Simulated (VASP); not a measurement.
Input of a VASP 6.6.1 run:

Contents of INCAR:

```
ALGO = Normal
EDIFF = 1E-6
ENCUT = 520
GGA = PE
ISIF = 2
ISMEAR = 0
LASPH = True
LCHARG = False
LREAL = False
LWAVE = False
NBANDS = 55
NELM = 80
PREC = Accurate
SIGMA = 0.05
```

The input KPOINTS:

```
k-points
0
Gamma
  6 6 4
```

The input POSCAR:

```
BaMnBiF
1.0
    4.2792577399      0.0000000000      0.0000000000
    0.0000000000      4.2792577399      0.0000000000
    0.0000000000      0.0000000000     10.5708562505
Ba Mn Bi F
2 2 2 2
Direct
    0.0000000000      0.5000000000      0.6510116268
    0.5000000000      0.0000000000      0.3489883732
    0.5000000000      0.5000000000      0.0000000000
    0.0000000000      0.0000000000      0.0000000000
    0.0000000000      0.5000000000      0.1520214858
    0.5000000000      0.0000000000      0.8479785142
    0.5000000000      0.5000000000      0.5000000000
    0.0000000000      0.0000000000      0.5000000000
```

Potentials or basis: VASP PAW PBE potentials, release 64 (Ba_sv, Mn_pv, Bi_d, F).

Launch:

```sh
$ cat potpaw_PBE.64/Ba_sv/POTCAR potpaw_PBE.64/Mn_pv/POTCAR potpaw_PBE.64/Bi_d/POTCAR potpaw_PBE.64/F/POTCAR > POTCAR
$ mpirun -np 1 vasp_std > vasp.out
```

Question: Predict the largest force.

Answer: 0.130 eV/Å.

Question: What does it give for the band gap on the k mesh?

Answer: Zero (bands 45 and 46 overlap by 0.62 eV).

Question: What does it give for the pressure?

Answer: -1.4 GPa.

Forces in eV/Å, atoms in the order of the input:
```
Ba   0.000  0.000  0.130
Ba   0.000  0.000 -0.130
Mn   0.000  0.000  0.000
Mn   0.000  0.000  0.000
Bi   0.000  0.000 -0.040
Bi   0.000  0.000  0.040
F    0.000  0.000  0.000
F    0.000  0.000  0.000
```

Caveat: spin-orbit coupling is left out, which moves the levels of the heavy elements; the run has no spin polarisation. Spin polarisation is off, so any magnetic state and its effect on volume and gap are missing.

Time and hardware: the PBE single point behind this (8 atoms in its input) took 3.2 min on one MPI rank of Intel Xeon 6975P-C (Granite Rapids). The host was shared with other jobs, which can slow a run.
